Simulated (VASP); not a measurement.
# CO2 (I-42d) in VASP: a series of runs

The runs below take CO2 through single point, with PBE.

All numbers are computed with VASP 6.6.1; they aren't measurements. Logs are shortened: lines on timing, memory, paths and dates and some standing lists are left out, and cuts for length are marked.

## (1) The cell of the first run

It takes space group I-42d (No. 122, tetragonal). Conventional cell: a = 4.129 Å, b = 4.129 Å, c = 6.068 Å, α = 90.00°, β = 90.00°, γ = 90.00°. C (site symmetry -4) has 4 O at 1.42 Å within 1.9 Å. O (site symmetry 2) has 2 C at 1.42 Å within 1.9 Å.

## (2) Single point, PBE (8.62 Å³/atom)

The input, INCAR:

```
SYSTEM = CO2
PREC = Accurate
ENCUT = 1340
EDIFF = 1E-6
ISMEAR = 0
SIGMA = 0.02
LREAL = .False.
LASPH = .True.
NELM = 120
ALGO = Normal
ISIF = 2
LWAVE = .False.
LCHARG = .False.
GGA = PE
NBANDS = 25
GGA_COMPAT = .False.
```

The input, KPOINTS:

```
Automatic mesh
0
Gamma
  8 8 8
  0 0 0
```

The input, POSCAR:

```
CO2
1.0
   -2.0645969021      2.0645969021      3.0338420454
    2.0645969021     -2.0645969021      3.0338420454
    2.0645969021      2.0645969021     -3.0338420454
C O
2 4
Direct
    0.0000000000      0.0000000000      0.0000000000
    0.7500000000      0.2500000000      0.5000000000
    0.3750000000      0.2733014115      0.3983014115
    0.7266985885      0.1250000000      0.1016985885
    0.8750000000      0.9766985885      0.6016985885
    0.0233014115      0.6250000000      0.8983014115
```

Potentials or basis: VASP PAW PBE potentials, release 64 (C_h, O_h).

The run is started by

```console
$ cat potpaw_PBE.64/C_h/POTCAR potpaw_PBE.64/O_h/POTCAR > POTCAR
$ mpirun -np 1 vasp_std > vasp.out
```

OUTCAR:

```text
SYSTEM = CO2
   PREC = Accurate
   ENCUT = 1340
   EDIFF = 1E-6
   ISMEAR = 0
   LREAL = .False.
   LASPH = .True.
   NELM = 120
   ISIF = 2
   GGA = PE

 ion  position               nearest neighbor table
   1  0.000  0.000  0.000-   3 1.42   4 1.42   5 1.42   6 1.42
   2  0.750  0.250  0.500-   3 1.42   4 1.42   5 1.42   6 1.42
   3  0.375  0.273  0.398-   1 1.42   2 1.42
   4  0.727  0.125  0.102-   1 1.42   2 1.42
   5  0.875  0.977  0.602-   1 1.42   2 1.42
   6  0.023  0.625  0.898-   1 1.42   2 1.42

  LATTYP: Found a body centered tetragonal cell.
 ALAT       =     4.1291938042
 C/A-ratio  =     1.4694597489

  Lattice vectors:

 A1 = (  -2.0645969021,   2.0645969021,   3.0338420454)
 A2 = (   2.0645969021,  -2.0645969021,   3.0338420454)
 A3 = (   2.0645969021,   2.0645969021,  -3.0338420454)

Analysis of symmetry for initial positions (statically):
=====================================================================
 Subroutine PRICEL returns:
 Original cell was already a primitive cell.

 Routine SETGRP: Setting up the symmetry group for a
 body centered tetragonal supercell.

 Subroutine GETGRP returns: Found  8 space group operations
 (whereof  4 operations were pure point group operations)
 out of a pool of 16 trial point group operations.

The static configuration has the point symmetry S_4 .
 The point group associated with its full space group is D_2d.

Analysis of symmetry for dynamics (positions and initial velocities):
=====================================================================
 Subroutine PRICEL returns:
 Original cell was already a primitive cell.

 Routine SETGRP: Setting up the symmetry group for a
 body centered tetragonal supercell.

 Subroutine GETGRP returns: Found  8 space group operations
 (whereof  4 operations were pure point group operations)
 out of a pool of 16 trial point group operations.

The dynamic configuration has the point symmetry S_4 .
 The point group associated with its full space group is D_2d.

 Subroutine INISYM returns: Found  8 space group operations
 (whereof  4 operations are pure point group operations),
 and found     1 'primitive' translations

----------------------------------------------------------------------------------------

                                     Primitive cell

  volume of cell :      51.7277

  direct lattice vectors                    reciprocal lattice vectors
    -2.064596902  2.064596902  3.033842045     0.000000000  0.242178025  0.164807525
     2.064596902 -2.064596902  3.033842045     0.242178025  0.000000000  0.164807525
     2.064596902  2.064596902 -3.033842045     0.242178025  0.242178025  0.000000000

  length of vectors
     4.210619704  4.210619704  4.210619704     0.292936369  0.292936369  0.342491447

  position of ions in fractional coordinates (direct lattice)
     0.000000000  0.000000000  0.000000000
     0.750000000  0.250000000  0.500000000
     0.375000000  0.273301412  0.398301412
     0.726698588  0.125000000  0.101698588
     0.875000000  0.976698588  0.601698588
     0.023301412  0.625000000  0.898301412

  ion indices of the primitive-cell ions
   primitive index   ion index
                 1           1
                 2           2
                 3           3
                 4           4
                 5           5
                 6           6

----------------------------------------------------------------------------------------

 KPOINTS: Automatic mesh

Automatic generation of k-mesh.
 Grid dimensions read from file:
 generate k-points for:    8    8    8

 Generating k-lattice:

  Cartesian coordinates                     Fractional coordinates (reciprocal lattice)
     0.000000000  0.030272253  0.020600941     0.125000000  0.000000000  0.000000000
     0.030272253  0.000000000  0.020600941     0.000000000  0.125000000  0.000000000
     0.030272253  0.030272253  0.000000000     0.000000000  0.000000000  0.125000000

  Length of vectors
     0.036617046  0.036617046  0.042811431

  Shift w.r.t. Gamma in fractional coordinates (k-lattice)
     0.000000000  0.000000000  0.000000000

 Subroutine IBZKPT returns following result:
 ===========================================

 Found     59 irreducible k-points:

 Following reciprocal coordinates:
            Coordinates               Weight
  0.000000  0.000000  0.000000      1.000000
  0.125000  0.000000 -0.000000      8.000000
  0.250000  0.000000 -0.000000      8.000000
  0.375000  0.000000 -0.000000      8.000000
  0.500000  0.000000 -0.000000      4.000000
  0.125000  0.125000 -0.000000      8.000000
[... 16 lines left out ...]
  0.250000  0.125000  0.125000     16.000000
  0.375000  0.125000  0.125000      8.000000
 [... further k-points ...]
   k-points           NKPTS =     59   k-points in BZ     NKDIM =     59   number of bands    NBANDS=     25
   number of dos      NEDOS =    301   number of ions     NIONS =      6
   total plane-waves  NPLWV = 125000
   dimension x,y,z NGX =    50 NGY =   50 NGZ =   50
   dimension x,y,z NGXF=   100 NGYF=  100 NGZF=  100
   ions per type =               2   4
   NGX,Y,Z   is equivalent  to a cutoff of  19.74, 19.74, 19.74 a.u.
   NGXF,Y,Z  is equivalent  to a cutoff of  39.48, 39.48, 39.48 a.u.
 SYSTEM =  CO2
   PREC   = accura    normal or accurate (medium, high low for compatibility)
   ISTART =      0    job   : 0-new  1-cont  2-samecut
   ICHARG =      2    charge: 1-file 2-atom 10-const
   ISPIN  =      1    spin polarized calculation?
   LNONCOLLINEAR =      F non collinear calculations
   LSORBIT =      F    spin-orbit coupling
   LASPH  =      T    aspherical Exc in radial PAW
   ENCUT  = 1340.0 eV  98.49 Ry    9.92 a.u.  12.57 12.57 12.57*2*pi/ulx,y,z
   NELM   =    120;   NELMIN=  2; NELMDL= -5     # of ELM steps
   EDIFF  = 0.1E-05   stopping-criterion for ELM
   LREAL  =      F    real-space projection
   EDIFFG = 0.1E-04   stopping-criterion for IOM
   NSW    =      0    number of steps for IOM
   IBRION =     -1    ionic relax: 0-MD 1-quasi-New 2-CG
   NFREE  =      0    steps in history (QN), initial steepest desc. (CG)
   ISIF   =      2    stress and relaxation
   ISYM   =      2    0-nonsym 1-usesym 2-fastsym
   POTIM  = 0.5000    time-step for ionic-motion
   TEBEG  =    0.0;   TEEND  =   0.0 temperature during run
   PSTRESS=    0.0 pullay stress
   NELECT =      32.0000    total number of electrons
   NUPDOWN=      -1.0000    fix difference up-down
   EMIN   =  10.00;   EMAX   =-10.00  energy-range for DOS
   EFERMI =   0.00;   METHOD = LEGACY
   ISMEAR =     0;   SIGMA  =   0.02  broadening in eV -4-tet -1-fermi 0-gaus
   EFERMI_NEDOS =   21; number of points for ismear=-14 and -15
   IALGO  =     38    algorithm
   IMIX   =      4    mixing-type and parameters
     AMIX     =   0.40;   BMIX     =  1.00
     AMIX_MAG =   1.60;   BMIX_MAG =  1.00
  volume/ion in A,a.u.               =       8.62        58.18
  Fermi-wavevector in a.u.,A,eV,Ry     =   1.394923  2.636023 26.474365  1.945811
  Thomas-Fermi vector in A             =   2.518425
   LORBIT       =      0    0 simple, 1 ext, 2 COOP (PROOUT), +10 PAW based schemes
   GGA     = PE    functional components
   LHFCALC =     F    Hartree Fock is set to
   AEXX    =    0.0000 exact exchange contribution
   IVDW    =     0    specifies the selected vdW correction
   LEPSILON=     F    determine dielectric tensor
   LRPA    =     F    only Hartree local field effects (RPA)
 non-spin polarized calculation
 Gauss-broadening in eV      SIGMA  =   0.02
  energy-cutoff  :     1340.00
  volume of cell :       51.73
 maximum number of plane-waves:      5814
   NGX = 25   NGY = 25   NGZ = 25

 number of electron      32.0000000 magnetization

 Free energy of the ion-electron system (eV)
  ---------------------------------------------------
  ext. energy  EPLUGINS =         0.00000000
  ---------------------------------------------------
  free energy    TOTEN  =       -43.52966706 eV

  energy without entropy =      -43.52966706  energy(sigma->0) =      -43.52966706

 E-fermi :   2.2450     XC(G=0): -10.5115

 val. band max:        2.0431387854   @ k =   0.5000   0.5000   0.5000
 cond. band min:       9.3973728201   @ k =  -0.1250   0.2500   0.1250
 fundamental gap:      7.3542340347
 Fermi energy:         2.2450184035

 k-point     1 :       0.0000    0.0000    0.0000
  band No.  band energies     occupation
      1     -21.3149      2.00000
      2     -16.6305      2.00000
      3     -16.6305      2.00000
      4     -16.0030      2.00000
      5     -12.4932      2.00000
      6      -7.2949      2.00000
[... 17 lines left out ...]
     24      16.8588      0.00000
     25      16.8588      0.00000

 k-point     2 :       0.1250    0.0000   -0.0000
  band No.  band energies     occupation
      1     -21.2247      2.00000
      2     -16.8497      2.00000
      3     -16.6494      2.00000
      4     -16.1250      2.00000
      5     -12.1668      2.00000
      6      -7.2856      2.00000
[... 17 lines left out ...]
     24      16.7265      0.00000
     25      16.9285      0.00000

 k-point     3 :       0.2500    0.0000   -0.0000
  band No.  band energies     occupation
      1     -20.9719      2.00000
      2     -17.4660      2.00000
      3     -16.6904      2.00000
      4     -16.2532      2.00000
      5     -11.4849      2.00000
      6      -7.2932      2.00000
[... 17 lines left out ...]
     24      16.3039      0.00000
     25      16.7876      0.00000

 k-point     4 :       0.3750    0.0000   -0.0000
  band No.  band energies     occupation
      1     -20.6333      2.00000
      2     -18.1341      2.00000
      3     -16.7256      2.00000
      4     -16.3255      2.00000
      5     -10.8811      2.00000
      6      -7.3068      2.00000
[... 17 lines left out ...]
     24      15.8334      0.00000
     25      16.5093      0.00000

 k-point     5 :       0.5000    0.0000   -0.0000
  band No.  band energies     occupation
      1     -20.4412      2.00000
      2     -18.4499      2.00000
      3     -16.7385      2.00000
      4     -16.3519      2.00000
      5     -10.6445      2.00000
      6      -7.3070      2.00000
[... 17 lines left out ...]
     24      15.5080      0.00000
     25      16.5117      0.00000

 k-point     6 :       0.1250    0.1250   -0.0000
  band No.  band energies     occupation
      1     -21.0781      2.00000
      2     -17.1715      2.00000
      3     -16.6791      2.00000
      4     -16.2862      2.00000
      5     -11.6960      2.00000
      6      -7.3635      2.00000
[... 17 lines left out ...]
     24      16.6132      0.00000
     25      16.8153      0.00000
[... 393 lines left out ...]
 k-point    21 :       0.5000    0.5000   -0.0000
  band No.  band energies     occupation
      1     -19.5350      2.00000
      2     -19.5350      2.00000
      3     -16.5991      2.00000
      4     -16.5991      2.00000
      5      -9.2831      2.00000
      6      -9.2831      2.00000
[... 17 lines left out ...]
     24      15.9540      0.00000
     25      16.5618      0.00000

 k-point    22 :       0.1250    0.1250    0.1250
  band No.  band energies     occupation
      1     -20.7437      2.00000
      2     -17.9339      2.00000
      3     -16.7038      2.00000
      4     -16.2991      2.00000
      5     -11.0243      2.00000
      6      -7.8260      2.00000
[... 17 lines left out ...]
     24      16.3196      0.00000
     25      17.0484      0.00000

 k-point    23 :       0.2500    0.1250    0.1250
  band No.  band energies     occupation
      1     -20.4005      2.00000
      2     -18.4876      2.00000
      3     -16.7312      2.00000
      4     -16.3922      2.00000
      5     -10.4517      2.00000
      6      -7.9975      2.00000
[... 17 lines left out ...]
     24      16.1080      0.00000
     25      16.4774      0.00000

 k-point    24 :       0.3750    0.1250    0.1250
  band No.  band energies     occupation
      1     -20.1918      2.00000
      2     -18.7784      2.00000
      3     -16.7402      2.00000
      4     -16.4301      2.00000
      5     -10.1913      2.00000
      6      -8.0764      2.00000
[... 17 lines left out ...]
     24      15.7589      0.00000
     25      16.4611      0.00000

 [... further k-points ...]
[... 5 lines left out ...]
  --------------------------------------------------------------------------------------
  -------------------------------------------------------------------------------------
  Total       -3.7336679     -3.7336679     -3.7584449      0.0000000      0.0000000      0.0000000
  in kB     -115.6439092   -115.6439092   -116.4113347      0.0000000      0.0000000      0.0000000
  external PRESSURE =    -115.8997177 kB  Pullay stress =       0.0000000 kB

 VOLUME and BASIS-vectors are now :
 -----------------------------------------------------------------------------
  energy-cutoff  :     1340.00
  volume of cell :       51.73
      direct lattice vectors                 reciprocal lattice vectors
    -2.064596902  2.064596902  3.033842045     0.000000000  0.242178025  0.164807525
     2.064596902 -2.064596902  3.033842045     0.242178025  0.000000000  0.164807525
     2.064596902  2.064596902 -3.033842045     0.242178025  0.242178025  0.000000000

 POSITION                                       TOTAL-FORCE (eV/Angst)
 -----------------------------------------------------------------------------------
      0.00000      0.00000      0.00000         0.000000      0.000000     -0.000000
      0.00000      2.06460      1.51692         0.000000     -0.000000      0.000000
      0.61237      1.03230      0.75846         0.000747     -0.000000      0.000000
     -1.03230      1.45223      2.27538         0.000000     -0.000747     -0.000000
      1.45223      1.03230      3.79230        -0.000747      0.000000     -0.000000
      3.09690      0.61237     -0.75846        -0.000000      0.000747      0.000000
 -----------------------------------------------------------------------------------
    total drift:                                0.000000      0.000000      0.000000

  FREE ENERGIE OF THE ION-ELECTRON SYSTEM (eV)
  ---------------------------------------------------
  free  energy   TOTEN  =       -43.5296670593 eV

  energy  without entropy=      -43.5296670593  energy(sigma->0) =      -43.52966706
```

Wall time 8.5 min (1 thread of AMD EPYC 7R43 (Zen 3), shared host); peak memory 0.44 GiB.

Results:

| Property | Result |
| --- | --- |
| Free energy | -43.5297 eV |
| Pressure | -11.6 GPa |
| Band gap on the k mesh | 7.35 eV (least direct gap 7.70 eV) |

Caveat: the cell stands under tension.

(Part 1 of 2 ends here.)
